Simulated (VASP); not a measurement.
A run of VASP 6.6.1:

Contents of INCAR:

```
PREC = Accurate
ENCUT = 600
EDIFF = 1E-7
ISMEAR = 0
SIGMA = 0.1
LREAL = F
LASPH = T
NELM = 100
ALGO = Normal
ISIF = 3
LWAVE = F
LCHARG = F
GGA = PE
IBRION = 2
NSW = 90
EDIFFG = -0.04
```

KPOINTS

```
regular mesh
0
Gamma
  4 4 4
```

POSCAR

```
LaTiH3
1.0
    4.0093084000      0.0000000000      0.0000000000
    0.0000000000      2.8561716200      2.8595660300
    0.0000000000     -2.8561716200      2.8595660300
La Ti H
1 1 3
Direct
    0.5000000000      0.5310000200      0.5310000200
    0.0000000000      0.0000000000      0.0000000000
    0.5000000000      0.5180000100      0.0380000000
    0.5000000000      0.0380000000      0.5180000100
    0.0000000000      0.5199999800      0.5199999800
```

Potentials or basis: VASP PAW PBE potentials, release 64 (La, Ti_sv, H).

The run is started by

```sh
$ cat potpaw_PBE.64/La/POTCAR potpaw_PBE.64/Ti_sv/POTCAR potpaw_PBE.64/H/POTCAR > POTCAR
$ mpirun -np 1 vasp_std > vasp.out
```

Hardware: 1 thread of AMD EPYC 9R45 (Zen 5), on a shared host.

Q: Estimate the wall time of this run.

A: Run time: 17 min on 1 thread of AMD EPYC 9R45 (Zen 5) (shared host), peak memory 0.18 GiB. Counts: scf iterations 791, k points 21, ion steps 73.
